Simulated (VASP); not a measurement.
Crystal: WS2.

```
W S
1.0
     3.05230    0.00000    0.00000
    -1.52615    2.64337    0.00000
     0.00000    0.00000   11.54153
W S
2 4
Direct
  0.33333 0.66667 0.74994
  0.66667 0.33333 0.25006
  0.33333 0.66667 0.11444
  0.66667 0.33333 0.61433
  0.33333 0.66667 0.38567
  0.66667 0.33333 0.88556
```

This cell differs from its parent crystal: equal strain along all axes, cell held: -2.0 %.

| Item | Value |
| --- | --- |
| Program | VASP 6.6.1 |
| Task | relaxation of the atoms |
| Functional | PBEsol |
| Dispersion | D3(BJ) |
| Potentials or basis | VASP PAW PBE potentials, release 64 (W_sv, S) |
| Cutoff | 520 eV |
| k mesh | 12 × 12 × 4 |
| Occupations | gaussian, width 0.02 eV |
| Spin | no spin polarisation |

At the start: pressure 9.8 GPa; volume 15.52 Å³/atom.

Task: Where does the relaxation end?

Result: Over 3 steps the energy falls by 5.0 meV/atom at a fixed cell; space group P6_3/mmc (No. 194, to 0.1 Å) before and after.

Step by step:
| step | energy change (eV) | largest force (eV/Å) | pressure (GPa) |
| --- | --- | --- | --- |
| 1 | 0.0000 | 0.6001 | 9.84 |
| 2 | -0.0291 | 0.0870 | 6.08 |
| 3 | -0.0298 | 0.0017 | 6.55 |

Final structure:
```
CELL_PARAMETERS angstrom
3.05230 0.00000 0.00000
-1.52615 2.64337 0.00000
0.00000 0.00000 11.54153
ATOMIC_POSITIONS crystal
W 0.33333 0.66667 0.74995
W 0.66667 0.33333 0.25005
S 0.33333 0.66667 0.11226
S 0.66667 0.33333 0.61216
S 0.33333 0.66667 0.38784
S 0.66667 0.33333 0.88774
```

Caveat: the cell differs from its parent crystal (equal strain along all axes, cell held: -2.0 %); the PAW data sets were made with another functional, which shifts forces and pressure a little.

Cost: the PBEsol+D3(BJ) relaxation behind this (6 atoms in its input) took 92 s of wall time on 2 MPI ranks of Intel Xeon 6975P-C (Granite Rapids). The command was `mpirun -np 2 vasp_std > vasp.out`. The host was shared, so the time is rough.
